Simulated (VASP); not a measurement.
# Mg3Sb2: single point with PBE

The system is Mg3Sb2.

```
Sb Mg
1.0
     4.64230    0.00000    0.00000
    -2.32115    4.02035    0.00000
     0.00000    0.00000    7.33933
Sb Mg
2 3
Direct
  0.66667 0.33333 0.76500
  0.33333 0.66667 0.23500
  0.00000 0.00000 0.00000
  0.66667 0.33333 0.37000
  0.33333 0.66667 0.63000
```

This cell differs from its parent crystal: volume scaled by 1.04.

```json
{"Program": "VASP 6.6.1", "Task": "single point", "Functional": "PBE", "Potentials or basis": "VASP PAW PBE potentials, release 64 (Sb, Mg)", "Cutoff": "600 eV", "k mesh": "7 × 7 × 4", "Occupations": "fermi-dirac, width 0.05 eV", "Spin": "no spin polarisation", "Dipole correction": "no", "Further INCAR settings": "ALGO = Normal; EDIFF = 1e-06; NBANDS = 16"}
```

```json
{"Pressure": "-0.8 GPa", "Largest force": "0.364 eV/Å", "Band gap on the k mesh": "0.29 eV, indirect (least direct gap 0.96 eV)"}
```

Forces in eV/Å, atoms in the order of the input:
```
Sb   0.000  0.000  0.364
Sb   0.000  0.000 -0.364
Mg   0.000  0.000  0.000
Mg   0.000  0.000 -0.133
Mg   0.000  0.000  0.133
```

Stress tensor (GPa, compression positive):
```
-1.00  0.00  0.00
 0.00 -1.00  0.00
 0.00  0.00 -0.31
```

Levels at points of the mesh, in eV from the valence-band top:
```csv
k point,band 5,band 6,band 7,band 8,band 9,band 10,band 11,band 12
"(0.00, 0.00, 0.00)",-0.99,-0.30,-0.30,0.00,0.96,1.25,3.12,3.12
"(0.00, 0.00, 0.50)",-0.74,-0.74,-0.57,-0.57,1.79,1.81,2.81,2.81
```

It took 52 s on 1 thread of Intel(R) Xeon(R) 6975P-C (Granite Rapids), with other jobs on the host, peak memory 0.31 GiB.

Caveat: spin-orbit coupling is left out, which moves the levels of the heavy elements. A k mesh can miss the band edges.
